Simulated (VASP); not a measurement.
# HfO2 in VASP: a series of runs, part 2 of 3

VASP 6.6.1. The steps go on from the part before.

### 3 Single point, PBE+D3(BJ)

This run uses another cell than the first one, of 64.95 Å³/atom, 0.669 times its volume.

Contents of INCAR:

```
PREC     = Accurate       # precision mode
ENCUT    = 520            # plane-wave cutoff, eV
EDIFF    = 1E-6           # SCF threshold, eV
ISMEAR   = 0              # smearing method
SIGMA    = 0.05           # smearing width, eV
LREAL    = F              # projectors in reciprocal space
LASPH    = T              # aspherical terms in the spheres
NELM     = 120            # most SCF steps
ALGO     = Normal         # electronic algorithm
ISIF     = 2              # what is computed and relaxed
LWAVE    = F              # write WAVECAR
LCHARG   = T              # write CHGCAR
LDIPOL   = T            
IDIPOL   = 3            
DIPOL    = 0.5 0.5 0.256
GGA      = PE             # functional
IVDW     = 12             # dispersion correction
LELF     = T              # ELF
LVHAR    = T            
LVACPOTAV= T            
NBANDS   = 18             # bands
GGA_COMPAT= F            
NELMDL   = -8
```

Contents of KPOINTS:

```
Automatic mesh
0
Gamma
  9 9 1
```

Contents of POSCAR:

```
HfO2
1.0
    3.2429183019      0.0000000000      0.0000000000
   -1.6214591509      2.8084496318      0.0000000000
    0.0000000000      0.0000000000     21.3941624576
Hf O
1 2
Direct
    0.0000000000      0.0000000000      0.2558427153
    0.3333333333      0.6666666667      0.3013476803
    0.6666666667      0.3333333333      0.2103377503
```

Potentials or basis: VASP PAW PBE potentials, release 64 (Hf_pv, O).

Started as:

```bash
cat potpaw_PBE.64/Hf_pv/POTCAR potpaw_PBE.64/O/POTCAR > POTCAR
mpirun -np 1 vasp_std > vasp.out
```

OUTCAR:

```text
PREC = Accurate
   ENCUT = 520
   EDIFF = 1E-6
   ISMEAR = 0
   LREAL = F
   LASPH = T
   NELM = 120
   ISIF = 2
   GGA = PE
   IVDW = 12
   NELMDL = -8
 IVDW          = 12

 ion  position               nearest neighbor table
   1  0.000  0.000  0.256-   2 2.11   3 2.11   2 2.11   3 2.11   3 2.11   2 2.11
   2  0.333  0.667  0.301-   1 2.11   1 2.11   1 2.11
   3  0.667  0.333  0.210-   1 2.11   1 2.11   1 2.11

  LATTYP: Found a hexagonal cell.
 ALAT       =     3.2429183019
 C/A-ratio  =     6.5971943990

  Lattice vectors:

[... 437 lines left out ...]

  FORCE on cell =-STRESS in cart. coord.  units (eV):
  Direction    XX          YY          ZZ          XY          YZ          ZX
  --------------------------------------------------------------------------------------
  -------------------------------------------------------------------------------------
  Total      -0.78450    -0.78450    -0.45253    -0.00000     0.00000     0.00000
  in kB      -6.45068    -6.45068    -3.72101    -0.00000     0.00000     0.00000
  external pressure =       -5.54 kB  Pullay stress =        0.00 kB

 VOLUME and BASIS-vectors are now :
 -----------------------------------------------------------------------------
  energy-cutoff  :      520.00
  volume of cell :      194.85
      direct lattice vectors                 reciprocal lattice vectors
     3.242918302  0.000000000  0.000000000     0.308364228  0.178034170  0.000000000
    -1.621459151  2.808449632  0.000000000     0.000000000  0.356068341  0.000000000
     0.000000000  0.000000000 21.394162458     0.000000000  0.000000000  0.046741722

 POSITION                                       TOTAL-FORCE (eV/Angst)
 -----------------------------------------------------------------------------------
      0.00000      0.00000      5.47354         0.000000     -0.000000     -0.000000
     -0.00000      1.87230      6.44708        -0.000000      0.000000     -0.207501
      1.62146      0.93615      4.50000         0.000000     -0.000000      0.207501
 -----------------------------------------------------------------------------------
    total drift:                               -0.000000     -0.000000     -0.000100

  FREE ENERGIE OF THE ION-ELECTRON SYSTEM (eV)
  ---------------------------------------------------
  free  energy   TOTEN  =       -30.1575263696 eV

  energy  without entropy=      -30.1575263696  energy(sigma->0) =      -30.15752637

 vacuum level on the upper side and lower side of the slab         1.879         1.879
```

OSZICAR:

```text
N       E                     dE             d eps       ncg     rms          rms(c)
DAV:   1     0.137499495638E+03    0.13750E+03   -0.10728E+04   528   0.941E+02
DAV:   2    -0.185411146257E+02   -0.15604E+03   -0.15067E+03   576   0.222E+02
DAV:   3    -0.351201110026E+02   -0.16579E+02   -0.16517E+02   518   0.741E+01
[... 17 lines left out ...]
DAV:  21    -0.298364347766E+02   -0.39907E-04   -0.17666E-06   500   0.436E-03    0.142E-03
DAV:  22    -0.298364399734E+02   -0.51968E-05   -0.11428E-07   516   0.150E-03    0.526E-04
DAV:  23    -0.298364439462E+02   -0.39727E-05   -0.14024E-07   386   0.118E-03    0.212E-04
DAV:  24    -0.298364451898E+02   -0.12437E-05   -0.65888E-08   476   0.776E-04    0.379E-04
DAV:  25    -0.298364457259E+02   -0.53611E-06   -0.12172E-08   514   0.371E-04
   1 F= -.30157526E+02 E0= -.30157526E+02  d E =-.749987E-18
```

stdout:

```text
POSCAR found type information on POSCAR HfO
 POSCAR found :  2 types and       3 ions
 scaLAPACK will be used
 LDA part: xc-table for (Slater+PW92), standard interpolation
 POSCAR, INCAR and KPOINTS ok, starting setup
 FFT: planning ... GRIDC
 FFT: planning ... GRID_SOFT
 FFT: planning ... GRID
 WAVECAR not read
 entering main loop
 -----------------------------------------------------------------------------
|                                                                             |
|           W    W    AA    RRRRR   N    N  II  N    N   GGGG   !!!           |
|           W    W   A  A   R    R  NN   N  II  NN   N  G    G  !!!           |
|           W    W  A    A  R    R  N N  N  II  N N  N  G       !!!           |
|           W WW W  AAAAAA  RRRRR   N  N N  II  N  N N  G  GGG   !            |
|           WW  WW  A    A  R   R   N   NN  II  N   NN  G    G                |
|           W    W  A    A  R    R  N    N  II  N    N   GGGG   !!!           |
|                                                                             |
|     Did not find any points to average over, which means that no vacuum     |
|     field-free region was found. Please increase the size of  your cell     |
|     in the dimension of the dipole correction to obtain accurate            |
|     workfunction values.                                                    |
|                                                                             |
 -----------------------------------------------------------------------------
```

Run time: 33 s. Hardware: 1 thread of Intel Xeon 6975P-C (Granite Rapids), shared host; peak memory 0.31 GiB.

What came out:

```yaml
Free_energy: -30.1575 eV
Largest_force: 0.208 eV/Å
Band_gap_on_the_k_mesh: 4.88 eV, indirect (least direct gap 5.08 eV)
Dispersion_energy_per_atom: -0.107 eV
```

Forces on the atoms (eV/Å):
```
Hf   0.000  0.000  0.000
O    0.000  0.000 -0.208
O    0.000  0.000  0.208
```

Levels at points of the mesh, in eV from the valence-band top:
| k point | band 8 | band 9 | band 10 | band 11 | band 12 | band 13 | band 14 | band 15 |
| --- | --- | --- | --- | --- | --- | --- | --- | --- |
| (0.00, 0.00, 0.00) | -3.16 | -0.60 | -0.23 | -0.23 | 5.16 | 5.16 | 5.57 | 7.40 |

Caveat: spin-orbit coupling is left out, which moves the levels of the heavy elements.

### 4 Single point, PBE+D3(BJ)

Contents of INCAR:

```
PREC = Accurate
ENCUT = 520
EDIFF = 1E-6
ISMEAR = 0
SIGMA = 0.1
LREAL = F
LASPH = T
NELM = 120
ALGO = Normal
ISIF = 2
LWAVE = F
LCHARG = F
LDIPOL = T
IDIPOL = 3
DIPOL = 0.5 0.5 0.500
GGA = PE
IVDW = 12
NBANDS = 18
GGA_COMPAT = F
NELMDL = -8
```

KPOINTS is that of step 3.

Contents of POSCAR:

```
HfO2
1.0
    3.2429183019      0.0000000000      0.0000000000
   -1.6214591509      2.8084496318      0.0000000000
    0.0000000000      0.0000000000     32.0000000000
Hf O
1 2
Direct
    0.0000000000      0.0000000000      0.5000000000
    0.3333333333      0.6666666667      0.5304231442
    0.6666666667      0.3333333333      0.4695768558
```

Potentials or basis: VASP PAW PBE potentials, release 64 (Hf_pv, O).

Started as:

```bash
cat potpaw_PBE.64/Hf_pv/POTCAR potpaw_PBE.64/O/POTCAR > POTCAR
mpirun -np 1 vasp_std > vasp.out
```

OUTCAR:

```text
PREC = Accurate
   ENCUT = 520
   EDIFF = 1E-6
   ISMEAR = 0
   LREAL = F
   LASPH = T
   NELM = 120
   ISIF = 2
   GGA = PE
   IVDW = 12
   NELMDL = -8
 IVDW          = 12

 ion  position               nearest neighbor table
   1  0.000  0.000  0.500-   2 2.11   3 2.11   2 2.11   3 2.11   3 2.11   2 2.11
   2  0.333  0.667  0.530-   1 2.11   1 2.11   1 2.11
   3  0.667  0.333  0.470-   1 2.11   1 2.11   1 2.11

  LATTYP: Found a hexagonal cell.
 ALAT       =     3.2429183019
 C/A-ratio  =     9.8676553095

  Lattice vectors:

[... 437 lines left out ...]

  FORCE on cell =-STRESS in cart. coord.  units (eV):
  Direction    XX          YY          ZZ          XY          YZ          ZX
  --------------------------------------------------------------------------------------
  -------------------------------------------------------------------------------------
  Total      -0.78410    -0.78410    -0.45080    -0.00000     0.00000     0.00000
  in kB      -4.31051    -4.31051    -2.47824    -0.00000     0.00000     0.00000
  external pressure =       -3.70 kB  Pullay stress =        0.00 kB

 VOLUME and BASIS-vectors are now :
 -----------------------------------------------------------------------------
  energy-cutoff  :      520.00
  volume of cell :      291.44
      direct lattice vectors                 reciprocal lattice vectors
     3.242918302  0.000000000  0.000000000     0.308364228  0.178034170  0.000000000
    -1.621459151  2.808449632  0.000000000     0.000000000  0.356068341  0.000000000
     0.000000000  0.000000000 32.000000000     0.000000000  0.000000000  0.031250000

 POSITION                                       TOTAL-FORCE (eV/Angst)
 -----------------------------------------------------------------------------------
      0.00000      0.00000     16.00000         0.000000      0.000000      0.000000
     -0.00000      1.87230     16.97354         0.000000      0.000000     -0.207636
      1.62146      0.93615     15.02646        -0.000000     -0.000000      0.207636
 -----------------------------------------------------------------------------------
    total drift:                               -0.000000      0.000000     -0.000000

  FREE ENERGIE OF THE ION-ELECTRON SYSTEM (eV)
  ---------------------------------------------------
  free  energy   TOTEN  =       -30.1574060414 eV

  energy  without entropy=      -30.1574060414  energy(sigma->0) =      -30.15740604

 vacuum level on the upper side and lower side of the slab         1.249         1.249
```

stdout:

```text
POSCAR found type information on POSCAR HfO
 POSCAR found :  2 types and       3 ions
 scaLAPACK will be used
 LDA part: xc-table for (Slater+PW92), standard interpolation
 POSCAR, INCAR and KPOINTS ok, starting setup
 FFT: planning ... GRIDC
 FFT: planning ... GRID_SOFT
 FFT: planning ... GRID
 WAVECAR not read
 entering main loop
```

Run time: 50 s. Hardware: 1 thread of Intel Xeon 6975P-C (Granite Rapids), shared host; peak memory 0.39 GiB.

What came out:

```
Free energy                : -30.1574 eV
Largest force              : 0.208 eV/Å
Band gap on the k mesh     : 4.88 eV, indirect (least direct gap 5.08 eV)
Dispersion energy per atom : -0.107 eV
```

Forces on the atoms (eV/Å):
```
Hf   0.000  0.000  0.000
O    0.000  0.000 -0.208
O    0.000  0.000  0.208
```

Levels at points of the mesh, in eV from the valence-band top:
```csv
k point,band 7,band 8,band 9,band 10,band 11,band 12,band 13,band 14,band 15,band 16
"(0.00, 0.00, 0.00)",-3.51,-3.16,-0.60,-0.23,-0.23,5.16,5.16,5.57,7.40,7.45
```

Caveat: spin-orbit coupling is left out, which moves the levels of the heavy elements.

(Part 2 of 3 ends here.)
